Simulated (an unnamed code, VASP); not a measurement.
## Zn: VASP beside the unnamed code

File INCAR:

```
SYSTEM = Zn
ALGO = Normal
EDIFF = 1E-7
EDIFFG = -0.001
ENCUT = 600
IBRION = 2
ISIF = 3
ISMEAR = -1
LASPH = .TRUE.
LCHARG = .FALSE.
LREAL = .FALSE.
LWAVE = .FALSE.
NELM = 60
NSW = 80
PREC = Accurate
SIGMA = 0.15
```

KPOINTS

```
k-points
0
G
  15 15 8
  0 0 0
```

File POSCAR:

```
Zn
1.0
    2.5487196436      0.0000000000      0.0000000000
   -1.2743598218      2.2072559584      0.0000000000
    0.0000000000      0.0000000000      4.8625857264
Zn
2
Direct
    0.3333333333      0.6666666667      0.2500000000
    0.6666666667      0.3333333333      0.7500000000
```

Input for the unnamed code:

```yaml
crystal:
  lattice:
    - [2.5487196436, 0.0, 0.0]
    - [-1.2743598218, 2.2072559584, 0.0]
    - [0.0, 0.0, 4.8625857264]
  atoms:
    - { symbol: Zn, position: [0.3333333333, 0.6666666667, 0.25] }
    - { symbol: Zn, position: [0.6666666667, 0.3333333333, 0.75] }
basis:
  ecutwfc: 600.0
kpoints:
  mp_grid: { grid: [15, 15, 8] }
hamiltonian:
  xc: lda
  pseudopotentials: { kind: paw, paw: { folder: soft_1 } }
scf:
  occupations: { method: fermi_dirac, width: 0.15 }
output:
  forces: true
  stress: true
  eigenvalues: true
relax:
  adjacent_minimum: "off"
  f_tol: 0.001
  max_steps: 60
  cell: { stress_tol: 0.01 }
```

Alike in both runs: task relaxation of cell and atoms; functional LDA; k mesh 15 × 15 × 8; occupations fermi-dirac, width 0.15 eV; no spin polarisation.

|  | VASP | unnamed code |
| --- | --- | --- |
| version | VASP 6.6.1 | unnamed code |
| potentials or method | VASP PAW LDA potentials, release 64 (Zn), cutoff 600 eV | scalar-relativistic, plane waves, PAW |
| valence electrons in the cell | 24 | 24 |

The unnamed code gave:

- gap on the k mesh at the Fermi level, each at its own relaxed structure (eV): none
- relaxed volume (Å³/atom): 13.69
- relaxed cell length with the largest relative difference (Å): 2.549

Which values does VASP return?

gap on the k mesh at the Fermi level, each at its own relaxed structure (eV): none; relaxed volume (Å³/atom): 13.78; relaxed cell length with the largest relative difference (Å): 2.556.

LDA's correlation is that of Perdew and Zunger in VASP and of Perdew and Wang (1992) in the unnamed code. A gap of «none» marks a metal or a gap that the smearing closes.

Time and hardware:

|  | VASP | unnamed code |
| --- | --- | --- |
| wall time | not given | 7 s |
| run on | 1 core | 4 threads |
| processor | Intel Xeon 6975P-C (Granite Rapids) | Arm Neoverse V1 |
| launch command | `mpirun -np 1 vasp_std > vasp.out` | `dft run input.yaml --threads 4 --pin off --max-ram 10240MiB --backend cpu --events-out ev --progress --plain --runs-dir out` |

Each run was timed once on a host shared with other jobs, which can slow it. The unnamed code's time covers its whole relaxation, of 4 steps. The unnamed code was a development build.
